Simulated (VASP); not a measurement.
ZnS: single point with PBE

ZnS:

```
Zn S
1.0
     0.00000   -6.65812    6.30464
     5.76610    3.32906    6.30464
    -5.76610    3.32906    6.30464
Zn S
18 18
Direct
  0.44453 0.11120 0.44453
  0.11120 0.11120 0.77787
  0.44453 0.44453 0.11120
  0.77787 0.11120 0.11120
  0.11120 0.44453 0.44453
  0.44453 0.77787 0.77787
  0.77787 0.44453 0.77787
  0.11120 0.77787 0.11120
  0.77787 0.77787 0.44453
  0.72231 0.38898 0.38898
  0.38898 0.38898 0.72231
  0.72231 0.72231 0.05564
  0.05564 0.38898 0.05564
  0.38898 0.72231 0.38898
  0.72231 0.05564 0.72231
  0.05564 0.72231 0.72231
  0.38898 0.05564 0.05564
  0.05564 0.05564 0.38898
  0.56936 0.23602 0.56936
  0.23602 0.23602 0.90269
  0.56936 0.56936 0.23602
  0.90269 0.23602 0.23602
  0.23602 0.56936 0.56936
  0.56936 0.90269 0.90269
  0.90269 0.56936 0.90269
  0.23602 0.90269 0.23602
  0.90269 0.90269 0.56936
  0.84713 0.51380 0.51380
  0.51380 0.51380 0.84713
  0.84713 0.84713 0.18047
  0.18047 0.51380 0.18047
  0.51380 0.84713 0.51380
  0.84713 0.18047 0.84713
  0.18047 0.84713 0.84713
  0.51380 0.18047 0.18047
  0.18047 0.18047 0.51380
```

```
Program                : VASP 6.6.1
Task                   : single point
Functional             : PBE
Potentials or basis    : VASP PAW PBE potentials, release 64 (Zn, S)
Cutoff                 : 520 eV
k mesh                 : 2 × 2 × 2, shifted
Occupations            : gaussian, width 0.01 eV
Spin                   : no spin polarisation
Dipole correction      : no
Further INCAR settings : LREAL = Auto; ALGO = Normal; EDIFF = 1e-06; NBANDS = 186
```

| Item | Value |
| --- | --- |
| Pressure | 0.1 GPa |
| Band gap on the k mesh | 3.12 eV |

Levels at points of the mesh, in eV from the valence-band top:
```csv
k point,band 158,band 159,band 160,band 161,band 162,band 163,band 164,band 165,band 166,band 167
"(0.25, 0.25, 0.25)",-0.53,-0.53,-0.53,0.00,0.00,3.12,3.34,3.82,3.82,3.82
```

Wall time 18 min on 1 thread of Oxide Virtual Turin-like Processor, on a shared host, peak memory 0.73 GiB.

Caveat: a shifted mesh leaves out Γ, where band edges can lie. A k mesh can miss the band edges.
